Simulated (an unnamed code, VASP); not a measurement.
## Two plane-wave programs on Ge

Contents of POSCAR:

```
Ge
1.0
    2.8425942899      0.0000000000      0.0000000000
   -1.4212971450      2.4617588677      0.0000000000
    0.0000000000      0.0000000000      2.6245026992
Ge
1
Direct
    0.0000000000      0.0000000000      0.0000000000
```

File INCAR.step1:

```
PREC = Accurate
ENCUT = 600
ISMEAR = 0
SIGMA = 0.1
LREAL = False
LASPH = True
NELM = 100
GGA = PE
ALGO = Normal
EDIFF = 1E-4
LWAVE = True
LCHARG = False
```

The input INCAR.step2:

```
PREC = Accurate
ENCUT = 600
EDIFF = 1E-6
ISMEAR = 0
SIGMA = 0.1
LREAL = False
LASPH = True
NELM = 100
ALGO = Normal
ISIF = 3
LWAVE = False
LCHARG = False
METAGGA = R2SCAN
LMIXTAU = True
IBRION = 2
NSW = 100
EDIFFG = -0.01
ISTART = 1
```

KPOINTS

```
regular mesh
0
Gamma
  24 24 20
```

Input for the unnamed code:

```yaml
crystal:
  lattice:
    - [2.8425942899, 0.0, 0.0]
    - [-1.421297145, 2.4617588677, 0.0]
    - [0.0, 0.0, 2.6245026992]
  atoms:
    - { symbol: Ge, position: [0.0, 0.0, 0.0] }
basis:
  ecutwfc: 500
kpoints:
  mp_grid: { grid: [24, 24, 20] }
hamiltonian:
  xc: r2scan
scf:
  occupations: { method: gaussian, width: 0.1 }
output:
  forces: true
  stress: true
  eigenvalues: true
relax:
  adjacent_minimum: "off"
  f_tol: 0.01
  max_steps: 80
  cell: { stress_tol: 0.05 }
```

Alike in both runs: task relaxation of cell and atoms; functional r2SCAN; k mesh 24 × 24 × 20; occupations gaussian, width 0.1 eV; no spin polarisation.

|  | VASP | unnamed code |
| --- | --- | --- |
| version | VASP 6.6.1 | unnamed code |
| potentials or method | VASP PAW PBE potentials, release 64 (Ge_d) | scalar-relativistic, plane waves, PAW |
| plane-wave cutoff (eV) | 600 | 500 |
| valence electrons in the cell | 14 | 14 |

The unnamed code gave:

- gap on the k mesh at the Fermi level, each at its own relaxed structure (eV): none
- relaxed volume (Å³/atom): 18.67
- relaxed length of the cell vector where the two differ most in proportion (Å): 2.655

Question: Which values does VASP return?

Answer: gap on the k mesh at the Fermi level, each at its own relaxed structure (eV): none; relaxed volume (Å³/atom): 18.64; relaxed length of the cell vector where the two differ most in proportion (Å): 2.653.

VASP's potentials were made for PBE, not for r2SCAN. A gap of «none» marks a metal or a gap that the smearing closes.
